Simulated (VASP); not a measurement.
Write the native input for VASP 6.6.1 that does the following.

- Task: single point
- Functional: PBE
- Potentials or basis: VASP PAW PBE potentials, release 64 (Al, Si, N)
- Cutoff: 600 eV
- k mesh: 6 × 4 × 4
- Occupations: gaussian, width 0.1 eV
- Spin: no spin polarisation
- Dipole correction: no
- Further INCAR settings: ALGO = Normal; EDIFF = 1e-06; NBANDS = 16

The structure of AlSi2N lies in POSCAR:

```
AlSi2N
1.0
    2.8520362305      0.0000000000      0.0000000000
    0.0000000000      3.9702445264      0.0000000000
    0.0000000000      0.0000000000      5.0966107888
Al Si N
1 2 1
Direct
    0.0000000000      0.0000000000      0.8791465239
    0.5000000000      0.5000000000      0.5518240039
    0.5000000000      0.0000000000      0.3058258421
    0.0000000000      0.5000000000      0.7632036301
```

The input as run:

INCAR

```
  PREC = Accurate
  ENCUT = 600
  EDIFF = 1E-6
  ISMEAR = 0
  SIGMA = 0.1
  LREAL = False
  LASPH = True
  NELM = 120
  ALGO = Normal
  ISIF = 2
  LWAVE = False
  LCHARG = True
  GGA = PE
  LELF = True
  LVHAR = True
  NBANDS = 16
  GGA_COMPAT = False
```

KPOINTS

```
Automatic mesh
0
Gamma
  6 4 4
```

Potentials or basis: VASP PAW PBE potentials, release 64 (Al, Si, N).

Command:

```console
$ cat potpaw_PBE.64/Al/POTCAR potpaw_PBE.64/Si/POTCAR potpaw_PBE.64/N/POTCAR > POTCAR
$ mpirun -np 1 vasp_std > vasp.out
```

Results of the run:

| Item | Value |
| --- | --- |
| Pressure | -0.3 GPa |
| Largest force | 0.028 eV/Å |
| Band gap on the k mesh | zero (bands 8 and 9 overlap by 2.60 eV) |

Caveat: the k points lie up to 0.40 Å⁻¹ apart, too coarse for converged energies and pressures of a metal.

Run time: 15 s on 1 thread of Intel(R) Xeon(R) Processor (Emerald Rapids) (shared host), peak memory 0.19 GiB.
